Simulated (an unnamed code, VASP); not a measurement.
**One calculation of B6As, two programs**

```
CELL_PARAMETERS angstrom
5.45586 0.00000 0.00000
-2.72793 4.72492 0.00000
0.00000 0.00000 3.68822
ATOMIC_POSITIONS crystal
B 0.35163 0.00000 0.00000
B 0.00000 0.35163 0.00000
B 0.64837 0.64837 0.00000
B 0.64837 0.00000 0.00000
B 0.00000 0.64837 0.00000
B 0.35163 0.35163 0.00000
As 0.00000 0.00000 0.00000
```

Alike in both runs: functional PBE; k mesh 6 × 6 × 6; occupations gaussian, width 0.1 eV; no spin polarisation.

The unnamed code relaxed the structure, and its values are those at the end. VASP's run is a single point on that final structure, the one shown.

```csv
,VASP,unnamed code
version,VASP 6.6.1,unnamed code
potentials or method,"VASP PAW PBE potentials, release 64 (B, As_d)","scalar-relativistic, plane waves, PAW"
plane-wave cutoff (eV),560,420
valence electrons in the cell,33,33
```

The unnamed code gave:

* gap on the k mesh at the Fermi level (eV): none
* pressure (GPa): 0.2
* rms of the force components (eV/Å): 0.003

Task: Which values does VASP return?

Result: gap on the k mesh at the Fermi level (eV): none; pressure (GPa): 0.0; rms of the force components (eV/Å): 0.005.

A gap of «none» marks a metal or a gap that the smearing closes. With one functional, cell and mesh, what is left measures potentials, basis and numerics.

Time and hardware:

|  | unnamed code | VASP |
| --- | --- | --- |
| wall time | 35 s | not given |
| run on | 1 thread | 1 core |
| processor | Arm Neoverse V1 | Intel Xeon Platinum 8259CL (Skylake/Cascade Lake) |
| launch command | `dft run input.yaml --threads 1 --pin off --max-ram 2048MiB --backend cpu --events-out ev --progress --plain --runs-dir out` | `mpirun -np 1 vasp_std > vasp.out` |

Each time is that of a single run on a host shared with other jobs, which can slow it. The unnamed code's time covers its whole relaxation, of 9 steps. The unnamed code was a development build.
